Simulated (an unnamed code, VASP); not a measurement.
## WSe2 in VASP and in the unnamed code

The input POSCAR:

```
WSe2
1.0
    3.2819644797      0.0000000000      0.0000000000
   -1.6409822399      2.8422646138      0.0000000000
    0.0000000000      0.0000000000     13.7849252507
W Se
2 4
Direct
    0.6666666667      0.3333333333      0.7500000000
    0.3333333333      0.6666666667      0.2500000000
    0.3333333333      0.6666666667      0.8714064905
    0.6666666667      0.3333333333      0.3714064905
    0.3333333333      0.6666666667      0.6285935095
    0.6666666667      0.3333333333      0.1285935095
```

INCAR.step1

```
PREC = Accurate
ENCUT = 520
ISMEAR = 0
SIGMA = 0.02
LREAL = F
LASPH = T
NELM = 60
NBANDS = 35
GGA = PE
ALGO = Normal
EDIFF = 1E-4
LWAVE = T
LCHARG = F
```

File INCAR.step2:

```
PREC = Accurate
ENCUT = 520
EDIFF = 1E-7
ISMEAR = 0
SIGMA = 0.02
LREAL = F
LASPH = T
NELM = 60
ALGO = Normal
ISIF = 2
LWAVE = F
LCHARG = T
METAGGA = R2SCAN
LMIXTAU = T
LELF = T
LVHAR = T
NBANDS = 35
ISTART = 1
```

File KPOINTS:

```
Automatic mesh
0
Gamma
  12 12 2
```

Input for the unnamed code:

```yaml
crystal:
  lattice:
    - [3.2819644797, 0.0, 0.0]
    - [-1.6409822399, 2.8422646138, 0.0]
    - [0.0, 0.0, 13.7849252507]
  atoms:
    - { symbol: W, position: [0.6666666667, 0.3333333333, 0.75] }
    - { symbol: W, position: [0.3333333333, 0.6666666667, 0.25] }
    - { symbol: Se, position: [0.3333333333, 0.6666666667, 0.8714064905] }
    - { symbol: Se, position: [0.6666666667, 0.3333333333, 0.3714064905] }
    - { symbol: Se, position: [0.3333333333, 0.6666666667, 0.6285935095] }
    - { symbol: Se, position: [0.6666666667, 0.3333333333, 0.1285935095] }
basis:
  ecutwfc: 500
kpoints:
  mp_grid: { grid: [12, 12, 2] }
  band_path: { path: [VBM, CBM], npoints: 2 }
hamiltonian:
  xc: r2scan
scf:
  occupations: { method: gaussian, width: 0.02 }
output:
  forces: true
  stress: true
  eigenvalues: true
checkpoint:
  read: start.run
  write: ck
  compress: false
  write_wavefunctions: false
  write_every: 100000
```

Alike in both runs: task single point; functional r2SCAN; k mesh 12 × 12 × 2; occupations gaussian, width 0.02 eV; no spin polarisation.

```csv
,VASP,unnamed code
version,VASP 6.6.1,unnamed code
potentials or method,"VASP PAW PBE potentials, release 64 (W_sv, Se)","scalar-relativistic, plane waves, PAW"
plane-wave cutoff (eV),520,500
valence electrons in the cell,52,92
```

The unnamed code gave:

* gap on the k mesh at the Fermi level (eV): 1.39
* least direct gap on the mesh (eV): 1.72
* pressure (GPa): 1.6
* traceless stress, the component that is largest in VASP (GPa): -1.57
* rms of the force components (eV/Å): 0.000

Task: What did VASP give for the same quantities?

Result: gap on the k mesh at the Fermi level (eV): 1.39; least direct gap on the mesh (eV): 1.72; pressure (GPa): 1.9; traceless stress, the component that is largest in VASP (GPa): -1.52; rms of the force components (eV/Å): 0.022.

VASP's potentials were made for PBE, not for r2SCAN. Atom by atom the forces differ by 0.022 eV/Å (rms over components). VASP's potentials hold 52 valence electrons a cell and the unnamed code's 92, so a difference there can come from the potentials and not from the codes.

Spin-orbit coupling is off throughout.

How long it took:

|  | VASP | unnamed code |
| --- | --- | --- |
| wall time | not given | 37 s |
| run on | 1 core | 1 thread |
| processor | Intel Xeon 6975P-C (Granite Rapids) | Intel Xeon 6975P-C (Granite Rapids) |
| launch command | `mpirun -np 1 vasp_std > vasp.out` | `dft run input.yaml --threads 1 --pin off --max-ram 2560MiB --backend cpu --events-out ev --progress --plain --runs-dir out` |

Each time is that of a single run on a host shared with other jobs, which can slow it. A time includes anything else that the run computed. The unnamed code was a development build. These times show the scale of the cost.
